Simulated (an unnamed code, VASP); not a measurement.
## Sc2S: VASP beside the unnamed code

INCAR

```
  ALGO = Normal
  EDIFF = 1E-6
  ENCUT = 520
  GGA = PE
  ISIF = 2
  ISMEAR = -1
  LASPH = T
  LCHARG = T
  LELF = T
  LREAL = F
  LVHAR = T
  LWAVE = F
  NBANDS = 21
  NELM = 60
  PREC = Accurate
  SIGMA = 0.05
```

Contents of KPOINTS:

```
k-points
0
Gamma
  12 12 12
```

Contents of POSCAR:

```
Sc2S
1.0
    1.5655655238     -0.9038796766      4.3793450835
    0.0000000000      1.8077593532      4.3793450835
   -1.5655655238     -0.9038796766      4.3793450835
S Sc
1 2
Direct
    0.0000000000      0.0000000000      0.0000000000
    0.2342688736      0.2342688736      0.2342688736
    0.7657311264      0.7657311264      0.7657311264
```

Input for the unnamed code:

```yaml
crystal:
  lattice:
    - [1.5655655238, -0.9038796766, 4.3793450835]
    - [0.0, 1.8077593532, 4.3793450835]
    - [-1.5655655238, -0.9038796766, 4.3793450835]
  atoms:
    - { symbol: S, position: [0.0, 0.0, 0.0] }
    - { symbol: Sc, position: [0.2342688736, 0.2342688736, 0.2342688736] }
    - { symbol: Sc, position: [0.7657311264, 0.7657311264, 0.7657311264] }
kpoints:
  mp_grid: { grid: [12, 12, 12] }
  band_path:
    path:
      - [0.0, 0.0, 0.0]
      - [0.5, 0.5, 0.5]
      - [0.804933771, 0.195066229, 0.5]
      - [0.5, -0.195066229, 0.195066229]
      - [0.5, 0.0, 0.0]
      - [0.0, 0.0, 0.0]
      - [0.3475331145, -0.3475331145, 0.0]
      - [0.6524668855, 0.0, 0.3475331145]
      - [0.5, 0.0, 0.5]
    npoints: 14
scf:
  occupations: { method: fermi_dirac, width: 0.05 }
hamiltonian:
  xc: pbe
  pseudopotentials: { kind: paw }
output:
  forces: true
  stress: true
  eigenvalues: true
  populations: true
  bader: true
  write_density: true
  write_potential: true
  elf: true
  volumetric_format: npy
```

Change from the starting cell: volume scaled by 0.6, PAW files.

Alike in both runs: task single point; functional PBE; k mesh 12 × 12 × 12; occupations fermi-dirac, width 0.05 eV; no spin polarisation.

|  | VASP | unnamed code |
| --- | --- | --- |
| version | VASP 6.6.1 | unnamed code |
| potentials or method | VASP PAW PBE potentials, release 64 (S, Sc_sv) | PAW with the unnamed code's default frozen-core files, scalar-relativistic |
| plane-wave cutoff (eV) | 520 | 420 |
| valence electrons in the cell | 28 | 28 |

The unnamed code gave:

```
pressure (GPa)                     : 88.8
rms of the force components (eV/Å) : 0.000
```

Question: Which values does VASP return?

Answer: Pressure (GPa): 89.8; rms of the force components (eV/Å): 0.024.

Atom by atom the forces differ by 0.024 eV/Å (rms over components). Both programs put the cell under a high pressure, so it lies far from rest at this level. The functional is the same, so the differences come from potentials, cutoffs and numerics.

Noted on VASP's run: the cell as given lies far from equilibrium.

Run times:

|  | VASP | unnamed code |
| --- | --- | --- |
| wall time | not given | 42 s |
| run on | 1 core | 1 thread |
| processor | virtual AMD Turin | Intel Xeon Platinum 8375C (Ice Lake) |
| launch command | `mpirun -np 1 vasp_std > vasp.out` | `dft run input.yaml --threads 1 --pin off --max-ram 3072MiB --backend cpu --events-out ev --progress --plain --runs-dir out` |

Each run was timed once on a shared host, so it is rough. A run may also have computed things that aren't shown. The unnamed code was a development build. These times show the scale of the cost.
